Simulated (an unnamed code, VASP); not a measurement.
# One calculation of HfN, two programs

```
Hf N
1.0
     3.21578    0.00000    0.00000
     0.00000    4.54779    0.00000
     0.00000    0.00000   24.64733
Hf N
7 7
Direct
  0.50000 0.50000 0.30700
  0.00000 0.00000 0.36638
  0.50000 0.50000 0.43378
  0.00000 0.00000 0.50000
  0.50000 0.50000 0.56622
  0.00000 0.00000 0.63362
  0.50000 0.50000 0.69300
  0.50000 0.00000 0.30836
  0.00000 0.50000 0.36809
  0.50000 0.00000 0.43559
  0.00000 0.50000 0.50000
  0.50000 0.00000 0.56441
  0.00000 0.50000 0.63191
  0.50000 0.00000 0.69164
```

Alike in both runs: functional PBE; k mesh 11 × 8 × 1; occupations gaussian, width 0.1 eV; no spin polarisation.

The unnamed code relaxed the structure, and its values are those at the end. VASP's run is a single point on that final structure, the one shown.

```csv
,VASP,unnamed code
version,VASP 6.6.1,unnamed code
potentials or method,"VASP PAW PBE potentials, release 64 (Hf_pv, N)","scalar-relativistic, plane waves, PAW"
plane-wave cutoff (eV),520,420
valence electrons in the cell,105,217
```

The unnamed code gave:

| Item | Value |
| --- | --- |
| gap on the k mesh at the Fermi level (eV) | none |
| rms of the force components (eV/Å) | 0.006 |

Question: Which values does VASP return?

Answer: gap on the k mesh at the Fermi level (eV): none; rms of the force components (eV/Å): 0.032.

A gap of «none» marks a metal or a gap that the smearing closes. VASP's potentials hold 105 valence electrons a cell and the unnamed code's 217, so a difference there can come from the potentials and not from the codes. The unnamed code's warnings: xc potential rough in thin density.

Spin-orbit coupling is off throughout.

Cost of the runs:

- unnamed code: 30 min of wall time on 1 thread of an Intel Xeon at 2.5 GHz (Skylake/Cascade Lake), started by `dft run input.yaml --threads 1 --pin off --max-ram 2560MiB --backend cpu --events-out ev --progress --plain --runs-dir out`.

Each run was timed once on a host shared with other jobs, which can slow it. The unnamed code's time covers its whole relaxation, of 4 steps. The unnamed code was a development build.
